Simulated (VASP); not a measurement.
Here is a VASP 6.6.1 calculation.

Contents of INCAR:

```
PREC = Accurate
ENCUT = 600
EDIFF = 1E-6
ISMEAR = 0
SIGMA = 0.1
LREAL = False
LASPH = True
NELM = 80
ALGO = Fast
ISIF = 3
LWAVE = False
LCHARG = False
GGA = PE
IBRION = 2
NSW = 100
EDIFFG = -0.01
```

KPOINTS

```
regular mesh
0
Gamma
  8 8 8
```

File POSCAR:

```
Ta4Ti
1.0
    4.6617377043      0.0000000000      0.0000000000
    0.0000000000      4.6617377043      0.0000000000
    0.0000000000      0.0000000000      4.6617377043
Ti Ta
1 4
Direct
    0.5000000000      0.5000000000      0.5000000000
    0.0000000000      0.0000000000      0.0000000000
    0.5000000000      0.5000000000      0.0000000000
    0.5000000000      0.0000000000      0.5000000000
    0.0000000000      0.5000000000      0.5000000000
```

Potentials or basis: VASP PAW PBE potentials, release 64 (Ti_sv, Ta_pv).

Run with:

```sh
$ cat potpaw_PBE.64/Ti_sv/POTCAR potpaw_PBE.64/Ta_pv/POTCAR > POTCAR
$ mpirun -np 1 vasp_std > vasp.out
```

(1) Estimate the space group after relaxing (to 0.1 Å).

(2) Estimate the band gap on the k mesh.

(3) What does it give for the relaxed cell?

(4) Estimate the relaxed volume.

## Answers

(1) Pm-3m (No. 221).

(2) zero (bands 28 and 29 overlap by 0.50 eV).

(3) a = 4.654 Å, b = 4.654 Å, c = 4.654 Å, α = 90.00°, β = 90.00°, γ = 90.00°.

(4) 20.17 Å³/atom.

Caveat: spin-orbit coupling is left out, which moves the levels of the heavy elements.

Run time: the PBE cell relaxation behind this (5 atoms in its input) took 35 min (wall time) on one MPI rank of Intel Xeon 8259CL. The host was shared with other jobs.
